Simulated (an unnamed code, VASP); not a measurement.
## One calculation of In2Te2S, two programs

```
CELL_PARAMETERS angstrom
5.92079 0.00000 0.00000
0.00000 5.92079 0.00000
0.00000 0.00000 4.92883
ATOMIC_POSITIONS crystal
In 0.50000 0.00000 0.00000
In 0.00000 0.50000 0.00000
Te 0.00000 0.00000 0.00000
Te 0.50000 0.50000 0.50000
S 0.00000 0.00000 0.50000
```

Alike in both runs: functional PBE; k mesh 4 × 4 × 4; occupations gaussian, width 0.1 eV; no spin polarisation.

The unnamed code relaxed the structure, and its values are those at the end. VASP's run is a single point on that final structure, the one shown.

|  | VASP | unnamed code |
| --- | --- | --- |
| version | VASP 6.6.1 | unnamed code |
| potentials or method | VASP PAW PBE potentials, release 64 (In_d, Te, S) | scalar-relativistic, plane waves, PAW |
| plane-wave cutoff (eV) | 520 | 420 |
| valence electrons in the cell | 44 | 64 |

```tsv
	VASP	unnamed code	unnamed code less VASP
gap on the k mesh at the Fermi level (eV)	none	none	-
pressure (GPa)	0.0	0.0	+0.04
```

A gap of «none» marks a metal or a gap that the smearing closes. VASP's potentials hold 44 valence electrons a cell and the unnamed code's 64, so a difference there can come from the potentials and not from the codes.

Spin-orbit coupling is off throughout.

Run times:

- unnamed code: 298 s of wall time on 1 thread of an Intel Xeon at 2.5 GHz (Skylake/Cascade Lake), started by `dft run input.yaml --threads 1 --pin off --max-ram 2560MiB --backend cpu --events-out ev --progress --plain --runs-dir out`.

Each run was timed once on a shared host, so it is rough. The unnamed code's time covers its whole relaxation, of 14 steps. The unnamed code was a development build.
